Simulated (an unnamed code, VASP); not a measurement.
## Eu: VASP beside the unnamed code

```
Eu
1.0
    -2.29684    2.29684    2.29684
     2.29684   -2.29684    2.29684
     2.29684    2.29684   -2.29684
Eu
1
Direct
  0.00000 0.00000 0.00000
```

Alike in both runs: task single point; functional PBE; k mesh 14 × 14 × 14; occupations gaussian, width 0.05 eV; collinear spin.

|  | VASP | unnamed code |
| --- | --- | --- |
| version | VASP 6.6.1 | unnamed code |
| potentials or method | VASP PAW PBE potentials, release 64 (Eu) | scalar-relativistic, plane waves, PAW |
| plane-wave cutoff (eV) | 520 | 420 |
| valence electrons in the cell | 17 | 17 |

The unnamed code gave:

```
pressure (GPa)                                                : -1.5
net moment per atom (μB)                                      : 7.32
size of the moment on the site where the two differ most (μB) : 7.07
```

Q: Which values does VASP return?

A: Pressure (GPa): -1.8; net moment per atom (μB): 7.32; size of the moment on the site where the two differ most (μB): 6.69.

Site moments also hang on the region over which each program counts them. The unnamed code's warnings: given moment on shells.

Spin-orbit coupling is off throughout.
